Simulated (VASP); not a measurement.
# InP in VASP: notebook

The runs below take InP through single point, with PBE.

Everything below comes from runs of VASP 6.6.1. Logs are shortened: lines on timing, memory, paths and dates and some standing lists are left out, and cuts for length are marked.

## (1) The cell of the first run

The typed cell holds 2 atoms: a = 4.144 Å, b = 4.144 Å, c = 4.144 Å, α = 60.00°, β = 60.00°, γ = 60.00°.

## (2) Single point, PBE

File INCAR:

```
SYSTEM = InP
PREC = Accurate
ENCUT = 500
EDIFF = 1E-6
ISMEAR = 1
SIGMA = 0.1
LREAL = .False.
LASPH = .True.
NELM = 120
ALGO = Normal
ISIF = 2
LWAVE = .False.
LCHARG = .False.
GGA = PE
NBANDS = 16
GGA_COMPAT = .False.
```

File KPOINTS:

```
regular mesh
0
Gamma
  3 3 3
  0 0 0
```

File POSCAR:

```
InP
1.0
    0.0000000000      2.9305000000      2.9305000000
    2.9305000000      0.0000000000      2.9305000000
    2.9305000000      2.9305000000      0.0000000000
In P
1 1
Direct
    0.0040533701      0.0018778819     -0.0071742521
    0.2349739475      0.2430385095      0.2765952068
```

Potentials or basis: VASP PAW PBE potentials, release 64 (In_d, P).

On the command line:

```
> cat potpaw_PBE.64/In_d/POTCAR potpaw_PBE.64/P/POTCAR > POTCAR
> mpirun -np 1 vasp_std > vasp.out
```

OUTCAR:

```text
SYSTEM = InP
   PREC = Accurate
   ENCUT = 500
   EDIFF = 1E-6
   ISMEAR = 1
   LREAL = .False.
   LASPH = .True.
   NELM = 120
   ISIF = 2
   GGA = PE

 ion  position               nearest neighbor table
   1  0.004  0.002  0.993-   2 2.42   2 2.56   2 2.57   2 2.60
   2  0.235  0.243  0.277-   1 2.42   1 2.56   1 2.57   1 2.60

  LATTYP: Found a face centered cubic cell.
 ALAT       =     5.8610000000

  Lattice vectors:

 A1 = (   0.0000000000,   2.9305000000,   2.9305000000)
 A2 = (   2.9305000000,   0.0000000000,   2.9305000000)
 A3 = (   2.9305000000,   2.9305000000,   0.0000000000)

Analysis of symmetry for initial positions (statically):
=====================================================================
 Subroutine PRICEL returns:
 Original cell was already a primitive cell.

 Routine SETGRP: Setting up the symmetry group for a
 face centered cubic supercell.

 Subroutine GETGRP returns: Found  1 space group operations
 (whereof  1 operations were pure point group operations)
 out of a pool of 48 trial point group operations.

The static configuration has the point symmetry C_1 .

Analysis of symmetry for dynamics (positions and initial velocities):
=====================================================================
 Subroutine PRICEL returns:
 Original cell was already a primitive cell.

 Routine SETGRP: Setting up the symmetry group for a
 face centered cubic supercell.

 Subroutine GETGRP returns: Found  1 space group operations
 (whereof  1 operations were pure point group operations)
 out of a pool of 48 trial point group operations.

The dynamic configuration has the point symmetry C_1 .

 Subroutine INISYM returns: Found  1 space group operations
 (whereof  1 operations are pure point group operations),
 and found     1 'primitive' translations

----------------------------------------------------------------------------------------

                                     Primitive cell

  volume of cell :      50.3333

  direct lattice vectors                    reciprocal lattice vectors
     0.000000000  2.930500000  2.930500000    -0.170619348  0.170619348  0.170619348
     2.930500000  0.000000000  2.930500000     0.170619348 -0.170619348  0.170619348
     2.930500000  2.930500000  0.000000000     0.170619348  0.170619348 -0.170619348

  length of vectors
     4.144352845  4.144352845  4.144352845     0.295521380  0.295521380  0.295521380

  position of ions in fractional coordinates (direct lattice)
[... 68 lines left out ...]
   EDIFF  = 0.1E-05   stopping-criterion for ELM
   LREAL  =      F    real-space projection
   EDIFFG = 0.1E-04   stopping-criterion for IOM
   NSW    =      0    number of steps for IOM
   IBRION =     -1    ionic relax: 0-MD 1-quasi-New 2-CG
   NFREE  =      0    steps in history (QN), initial steepest desc. (CG)
   ISIF   =      2    stress and relaxation
   ISYM   =      2    0-nonsym 1-usesym 2-fastsym
   POTIM  = 0.5000    time-step for ionic-motion
   TEBEG  =    0.0;   TEEND  =   0.0 temperature during run
   PSTRESS=    0.0 pullay stress
   NELECT =      18.0000    total number of electrons
   NUPDOWN=      -1.0000    fix difference up-down
   EMIN   =  10.00;   EMAX   =-10.00  energy-range for DOS
   EFERMI =   0.00;   METHOD = LEGACY
   ISMEAR =     1;   SIGMA  =   0.10  broadening in eV -4-tet -1-fermi 0-gaus
   EFERMI_NEDOS =   21; number of points for ismear=-14 and -15
   IALGO  =     38    algorithm
   IMIX   =      4    mixing-type and parameters
     AMIX     =   0.40;   BMIX     =  1.00
     AMIX_MAG =   1.60;   BMIX_MAG =  1.00
  volume/ion in A,a.u.               =      25.17       169.83
  Fermi-wavevector in a.u.,A,eV,Ry     =   1.162021  2.195901 18.371846  1.350293
  Thomas-Fermi vector in A             =   2.298587
   LORBIT       =      0    0 simple, 1 ext, 2 COOP (PROOUT), +10 PAW based schemes
   GGA     = PE    functional components
   LHFCALC =     F    Hartree Fock is set to
   AEXX    =    0.0000 exact exchange contribution
   IVDW    =     0    specifies the selected vdW correction
   LEPSILON=     F    determine dielectric tensor
   LRPA    =     F    only Hartree local field effects (RPA)
 non-spin polarized calculation
 Methfessel and Paxton  Order N= 1 SIGMA  =   0.10
  energy-cutoff  :      500.00
  volume of cell :       50.33
 maximum number of plane-waves:      1283
 NGX is ok and might be reduce to    30
   NGX = 15   NGY = 15   NGZ = 15

 number of electron      18.0000001 magnetization

 Free energy of the ion-electron system (eV)
  ---------------------------------------------------
  ext. energy  EPLUGINS =         0.00000000
  ---------------------------------------------------
  free energy    TOTEN  =        -7.91773160 eV

  energy without entropy =       -7.91819415  energy(sigma->0) =       -7.91788578

 E-fermi :   5.5389     XC(G=0):  -9.2257

 val. band max:        5.4664831933   @ k =   0.0000   0.0000   0.0000
 cond. band min:       5.9939190331   @ k =   0.0000   0.0000   0.0000
 fundamental gap:      0.5274358398
 Fermi energy:         5.5388663050

 k-point     1 :       0.0000    0.0000    0.0000
  band No.  band energies     occupation
      1      -9.0767      2.00000
      2      -9.0161      2.00000
      3      -9.0097      2.00000
      4      -8.8814      2.00000
      5      -8.8809      2.00000
      6      -6.2127      2.00000
[... 243 lines left out ...]
      3      -8.9561      2.00000
      4      -8.8927      2.00000
      5      -8.8685      2.00000
      6      -4.0217      2.00000
[... 8 lines left out ...]
     15      14.4163      0.00000
     16      18.4278      0.00000

------------------------ aborting loop because EDIFF is reached ----------------------------------------

  FORCE on cell =-STRESS in cart. coord.  units (eV):
  Direction    XX          YY          ZZ          XY          YZ          ZX
  --------------------------------------------------------------------------------------
  -------------------------------------------------------------------------------------
  Total        1.4210392      1.4541800      1.4084044      0.7675120     -0.7026547     -0.5041291
  in kB       45.2336319     46.2885489     44.8314511     24.4309638    -22.3664642    -16.0471243
  external PRESSURE =      45.4512106 kB  Pullay stress =       0.0000000 kB

 VOLUME and BASIS-vectors are now :
 -----------------------------------------------------------------------------
  energy-cutoff  :      500.00
  volume of cell :       50.33
      direct lattice vectors                 reciprocal lattice vectors
     0.000000000  2.930500000  2.930500000    -0.170619348  0.170619348  0.170619348
     2.930500000  0.000000000  2.930500000     0.170619348 -0.170619348  0.170619348
     2.930500000  2.930500000  0.000000000     0.170619348  0.170619348 -0.170619348

 POSITION                                       TOTAL-FORCE (eV/Angst)
 -----------------------------------------------------------------------------------
      2.91498      2.92135      0.01738         0.714763      0.536451     -0.775020
      1.52279      1.49915      1.40082        -0.714763     -0.536451      0.775020
 -----------------------------------------------------------------------------------
    total drift:                                0.000163      0.000067     -0.000208

  FREE ENERGIE OF THE ION-ELECTRON SYSTEM (eV)
  ---------------------------------------------------
  free  energy   TOTEN  =        -7.9177316017 eV

  energy  without entropy=       -7.9181941465  energy(sigma->0) =       -7.91788578
```

stdout:

```text
POSCAR found type information on POSCAR InP
 POSCAR found :  2 types and       2 ions
 scaLAPACK will be used
 LDA part: xc-table for (Slater+PW92), standard interpolation
 POSCAR, INCAR and KPOINTS ok, starting setup
 FFT: planning ... GRIDC
 FFT: planning ... GRID_SOFT
 FFT: planning ... GRID
 WAVECAR not read
 entering main loop
```

Run time: 7.6 s. Hardware: 1 thread of Intel Xeon Platinum 8559C (Emerald Rapids), shared host; peak memory 0.16 GiB.

Results:

| Property | Result |
| --- | --- |
| Free energy | -7.9177 eV |
| Pressure | 4.5 GPa |
| Largest force | 1.183 eV/Å |
| Band gap on the k mesh | 0.53 eV, direct |

Forces in eV/Å, atoms in the order of the input:
```
In   0.715  0.536 -0.775
P   -0.715 -0.536  0.775
```

Caveat: the k points lie up to 0.62 Å⁻¹ apart; spin-orbit coupling is left out, which moves the levels of the heavy elements; forces of over 1 eV/Å act on the atoms, so gaps and moduli don't describe the material at rest. As with any semilocal functional, this PBE gap is likely too small.

## (3) Single point, PBE

File INCAR:

```
SYSTEM = InP
  PREC = Accurate
  ENCUT = 500
  EDIFF = 1E-6
  ISMEAR = 1
  SIGMA = 0.1
  LREAL = .False.
  LASPH = .True.
  NELM = 120
  ALGO = Normal
  ISIF = 2
  LWAVE = .False.
  LCHARG = .False.
  GGA = PE
  NBANDS = 16
  GGA_COMPAT = .False.
```

File KPOINTS:

```
Automatic mesh
0
Gamma
  3 3 3
  0 0 0
```

File POSCAR:

```
InP
1.0
    0.0000000000      2.9305000000      2.9305000000
    2.9305000000      0.0000000000      2.9305000000
    2.9305000000      2.9305000000      0.0000000000
In P
1 1
Direct
    0.0039883122      0.0017887079     -0.0069290421
    0.2352151276      0.2433690661      0.2756862256
```

Potentials or basis: VASP PAW PBE potentials, release 64 (In_d, P).

On the command line:

```
> cat potpaw_PBE.64/In_d/POTCAR potpaw_PBE.64/P/POTCAR > POTCAR
> mpirun -np 1 vasp_std > vasp.out
```

OUTCAR:

```text
SYSTEM = InP
   PREC = Accurate
   ENCUT = 500
   EDIFF = 1E-6
   ISMEAR = 1
   LREAL = .False.
   LASPH = .True.
   NELM = 120
   ISIF = 2
   GGA = PE

 ion  position               nearest neighbor table
   1  0.004  0.002  0.993-   2 2.43   2 2.56   2 2.57   2 2.60
   2  0.235  0.243  0.276-   1 2.43   1 2.56   1 2.57   1 2.60

  LATTYP: Found a face centered cubic cell.
 ALAT       =     5.8610000000

  Lattice vectors:

 A1 = (   0.0000000000,   2.9305000000,   2.9305000000)
[... 439 lines left out ...]

------------------------ aborting loop because EDIFF is reached ----------------------------------------

  FORCE on cell =-STRESS in cart. coord.  units (eV):
  Direction    XX          YY          ZZ          XY          YZ          ZX
  --------------------------------------------------------------------------------------
  -------------------------------------------------------------------------------------
  Total        1.4126625      1.4447224      1.4003768      0.7424404     -0.6769334     -0.4749481
  in kB       44.9669918     45.9875015     44.5759212     23.6328994    -21.5477200    -15.1182509
  external PRESSURE =      45.1768048 kB  Pullay stress =       0.0000000 kB

 VOLUME and BASIS-vectors are now :
 -----------------------------------------------------------------------------
  energy-cutoff  :      500.00
  volume of cell :       50.33
      direct lattice vectors                 reciprocal lattice vectors
     0.000000000  2.930500000  2.930500000    -0.170619348  0.170619348  0.170619348
     2.930500000  0.000000000  2.930500000     0.170619348 -0.170619348  0.170619348
     2.930500000  2.930500000  0.000000000     0.170619348  0.170619348 -0.170619348

 POSITION                                       TOTAL-FORCE (eV/Angst)
 -----------------------------------------------------------------------------------
      2.91544      2.92188      0.01693         0.688087      0.505791     -0.749237
      1.52109      1.49720      1.40249        -0.688087     -0.505791      0.749237
 -----------------------------------------------------------------------------------
    total drift:                                0.000171      0.000072     -0.000211

  FREE ENERGIE OF THE ION-ELECTRON SYSTEM (eV)
  ---------------------------------------------------
  free  energy   TOTEN  =        -7.9221568473 eV

  energy  without entropy=       -7.9226162977  energy(sigma->0) =       -7.92231000
```

It took 12 s on 1 thread of Intel Xeon Platinum 8559C (Emerald Rapids), shared host; peak memory 0.16 GiB.

What came out:

| Property | Result |
| --- | --- |
| Free energy | -7.9222 eV |
| Pressure | 4.5 GPa |
| Largest force | 1.136 eV/Å |
| Band gap on the k mesh | 0.53 eV, direct |

Forces in eV/Å, atoms in the order of the input:
```
In   0.688  0.506 -0.749
P   -0.688 -0.506  0.749
```

Levels at points of the mesh, in eV from the valence-band top:
```csv
k point,band 7,band 8,band 9,band 10,band 11,band 12
"(0.00, 0.00, 0.00)",-0.41,-0.07,0.00,0.53,3.77,3.79
```

Caveat: the k points lie up to 0.62 Å⁻¹ apart; spin-orbit coupling is left out, which moves the levels of the heavy elements; forces of over 1 eV/Å act on the atoms, so gaps and moduli don't describe the material at rest.

## (4) Single point, PBE

File INCAR:

```
SYSTEM = InP
PREC = Accurate
ENCUT = 500
EDIFF = 1E-6
ISMEAR = 1
SIGMA = 0.1
LREAL = .FALSE.
LASPH = .TRUE.
NELM = 120
ALGO = Normal
ISIF = 2
LWAVE = .FALSE.
LCHARG = .FALSE.
GGA = PE
NBANDS = 16
GGA_COMPAT = .FALSE.
```

File KPOINTS:

```
regular mesh
0
G
  3 3 3
  0 0 0
```

File POSCAR:

```
InP
1.0
    0.0000000000      2.9305000000      2.9305000000
    2.9305000000      0.0000000000      2.9305000000
    2.9305000000      2.9305000000      0.0000000000
In P
1 1
Direct
    0.0000000000      0.0000000000      0.0000000000
    0.2500000000      0.2500000000      0.2500000000
```

On the command line:

```
> cat potpaw_PBE.64/In_d/POTCAR potpaw_PBE.64/P/POTCAR > POTCAR
> mpirun -np 1 vasp_std > vasp.out
```

Run time: 4.7 s. Hardware: 1 thread of Intel Xeon 6975P-C (Granite Rapids), shared host; peak memory 0.16 GiB.

The run converged. Its results:

- Free energy: -7.9830 eV
- Pressure: 4.1 GPa
- Band gap on the k mesh: 0.68 eV, direct

Levels at points of the mesh, in eV from the valence-band top:
```
           k point  band 5  band 6  band 7  band 8  band 9  band 10  band 11  band 12  band 13  band 14
(0.00, 0.00, 0.00)  -14.17  -11.53    0.00    0.00    0.00     0.68     4.01     4.01     4.01     8.54
```

Caveat: the k points lie up to 0.62 Å⁻¹ apart; spin-orbit coupling is left out, which moves the levels of the heavy elements.
